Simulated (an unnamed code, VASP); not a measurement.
NaHfO: VASP beside the unnamed code

```
Na Hf O
1.0
    -3.04256    0.00000    0.00000
     0.00000    0.00000   -5.81434
     0.00000   -6.08513    0.00000
Na Hf O
2 2 2
Direct
  0.50000 0.50000 0.75000
  0.50000 0.50000 0.25000
  0.50000 0.00000 0.75000
  0.50000 0.00000 0.25000
  0.00000 0.50000 0.00000
  0.00000 0.50000 0.50000
```

Alike in both runs: task single point; functional PBE; k mesh 8 × 4 × 4; occupations gaussian, width 0.2 eV; no spin polarisation.

|  | VASP | unnamed code |
| --- | --- | --- |
| version | VASP 6.6.1 | unnamed code |
| potentials or method | VASP PAW PBE potentials, release 64 (Na_pv, Hf_pv, O) | scalar-relativistic, plane waves, PAW |
| plane-wave cutoff (eV) | 520 | 420 |
| valence electrons in the cell | 46 | 82 |

|  | VASP | unnamed code | unnamed code less VASP |
| --- | --- | --- | --- |
| gap on the k mesh at the Fermi level (eV) | none | none | - |
| pressure (GPa) | -0.1 | -0.1 | -0.02 |
| traceless stress, the component that is largest in VASP (GPa) | 0.21 | 0.29 | +0.085 |

A gap of «none» marks a metal or a gap that the smearing closes. VASP's potentials hold 46 valence electrons a cell and the unnamed code's 82, so a difference there can come from the potentials and not from the codes.

Spin-orbit coupling is off throughout.

Run times:

- unnamed code: 6.5 s of wall time on 1 thread of an Intel Xeon Gold 6455B (Sapphire Rapids), started by `dft run input.yaml --threads 1 --pin off --max-ram 2560MiB --backend cpu --events-out ev --progress --plain --runs-dir out`.

Each time is that of a single run on a host shared with other jobs, which can slow it. A run may also have computed things that aren't shown. The unnamed code was a development build.
